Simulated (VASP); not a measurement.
Here is a VASP 6.6.1 calculation.

POSCAR

```
NaTlTe2
1.0
    4.5877756746      0.0000000000      0.0000000000
    0.0000000000      4.5877756746      0.0000000000
    0.0000000000      0.0000000000      7.3479519832
Na Te Tl
1 2 1
Direct
    0.0000000000      0.0000000000      0.0000000000
    0.0000000000      0.5000000000      0.2685705920
    0.5000000000      0.0000000000      0.7314294080
    0.5000000000      0.5000000000      0.5000000000
```

INCAR.step1

```
ALGO     = Normal         # electronic algorithm
EDIFF    = 1E-4           # SCF threshold, eV
ENCUT    = 520            # plane-wave cutoff, eV
GGA      = PE             # functional
ISMEAR   = -1             # smearing method
LASPH    = True           # aspherical terms in the spheres
LCHARG   = False          # write CHGCAR
LREAL    = False          # projectors in reciprocal space
LWAVE    = True           # write WAVECAR
NBANDS   = 24             # bands
NELM     = 60             # most SCF steps
PREC     = Accurate       # precision mode
SIGMA    = 0.02           # smearing width, eV
```

Contents of INCAR.step2:

```
ALGO     = Normal         # electronic algorithm
EDIFF    = 1E-6           # SCF threshold, eV
ENCUT    = 520            # plane-wave cutoff, eV
ISIF     = 2              # what is computed and relaxed
ISMEAR   = -1             # smearing method
ISTART   = 1            
LASPH    = True           # aspherical terms in the spheres
LCHARG   = False          # write CHGCAR
LMIXTAU  = True         
LREAL    = False          # projectors in reciprocal space
LWAVE    = False          # write WAVECAR
METAGGA  = R2SCAN         # meta-GGA
NBANDS   = 24             # bands
NELM     = 60             # most SCF steps
PREC     = Accurate       # precision mode
SIGMA    = 0.02           # smearing width, eV
```

KPOINTS

```
k-points
0
Gamma
  4 4 4
```

Potentials or basis: VASP PAW PBE potentials, release 64 (Na_pv, Te, Tl_d).

Run with:

```console
$ cat potpaw_PBE.64/Na_pv/POTCAR potpaw_PBE.64/Te/POTCAR potpaw_PBE.64/Tl_d/POTCAR > POTCAR
$ cp INCAR.step1 INCAR
$ mpirun -np 1 vasp_std > vasp.out
$ cp INCAR.step2 INCAR
$ mpirun -np 1 vasp_std > vasp.out
```

(1) Estimate the largest force.

(2) Predict the pressure.

(3) Predict the band gap on the k mesh.

Results:

(1) 0.123 eV/Å.

(2) 0.9 GPa.

(3) 0.35 eV.

Caveat: the PAW data sets were made with another functional, which shifts forces and pressure a little; spin-orbit coupling is left out, which moves the levels of the heavy elements.

Run time: the r2SCAN single point behind this (4 atoms in its input) took 5.7 min on one MPI rank of virtual AMD Turin. The host was shared with other jobs, which can slow a run.
